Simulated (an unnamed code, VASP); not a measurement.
MoSe2 in VASP and in the unnamed code

The input INCAR:

```
PREC = Accurate
ENCUT = 400
EDIFF = 1E-6
ISMEAR = 0
SIGMA = 0.1
LREAL = False
LASPH = True
NELM = 120
ALGO = Normal
ISIF = 2
LWAVE = False
LCHARG = True
LDIPOL = True
IDIPOL = 3
DIPOL = 0.5 0.5 0.500
GGA = PE
IVDW = 12
LELF = True
LVHAR = True
LVACPOTAV = True
NBANDS = 20
GGA_COMPAT = False
NELMDL = -8
```

File KPOINTS:

```
Automatic mesh
0
Gamma
  15 15 1
```

Contents of POSCAR:

```
MoSe2
1.0
    3.0720000000      0.0000000000      0.0000000000
   -1.5360000000      2.6604300404      0.0000000000
    0.0000000000      0.0000000000     32.0000000000
Mo Se
1 2
Direct
    0.0000000000      0.0000000000      0.5000000000
    0.3333333333      0.6666666667      0.5542500000
    0.6666666667      0.3333333333      0.4457500000
```

Input for the unnamed code:

```yaml
crystal:
  lattice:
    - [3.072, 0.0, 0.0]
    - [-1.536, 2.6604300404, 0.0]
    - [0.0, 0.0, 32.0]
  atoms:
    - { symbol: Mo, position: [0.0, 0.0, 0.5] }
    - { symbol: Se, position: [0.3333333333, 0.6666666667, 0.55425] }
    - { symbol: Se, position: [0.6666666667, 0.3333333333, 0.44575] }
  periodic: [true, true, false]
basis:
  ecutwfc: 420
kpoints:
  mp_grid: { grid: [15, 15, 1] }
hamiltonian:
  xc: pbe
  pseudopotentials: { kind: paw, paw: { folder: soft_1 } }
  dispersion: d3bj
scf:
  occupations: { method: gaussian, width: 0.1 }
output:
  forces: true
  stress: true
  eigenvalues: true
```

Alike in both runs: task single point; functional PBE; dispersion D3(BJ); k mesh 15 × 15 × 1; occupations gaussian, width 0.1 eV; no spin polarisation.

|  | VASP | unnamed code |
| --- | --- | --- |
| version | VASP 6.6.1 | unnamed code |
| potentials or method | VASP PAW PBE potentials, release 64 (Mo_sv, Se) | scalar-relativistic, plane waves, PAW |
| plane-wave cutoff (eV) | 400 | 420 |
| valence electrons in the cell | 26 | 46 |

The unnamed code gave:

- gap on the k mesh at the Fermi level (eV): none
- rms of the force components (eV/Å): 0.549
- work function, face that differs most (eV): 4.55

Question: Which values does VASP return?

Answer: gap on the k mesh at the Fermi level (eV): none; rms of the force components (eV/Å): 0.573; work function, face that differs most (eV): 4.55.

Atom by atom the forces differ by 0.024 eV/Å (rms over components). A gap of «none» marks a metal or a gap that the smearing closes. VASP's potentials hold 26 valence electrons a cell and the unnamed code's 46, so a difference there can come from the potentials and not from the codes.

Run times:

|  | VASP | unnamed code |
| --- | --- | --- |
| wall time | not given | 4.6 s |
| run on | 1 core | 2 threads |
| processor | AMD EPYC 7R13 | Intel Xeon 6975P-C (Granite Rapids) |
| launch command | `mpirun -np 1 vasp_std > vasp.out` | `dft run input.yaml --threads 2 --pin off --max-ram 6144MiB --backend cpu --events-out ev --progress --plain --runs-dir out` |

Each run was timed once on a host shared with other jobs, which can slow it. A run may also have computed things that aren't shown. The unnamed code was a development build.
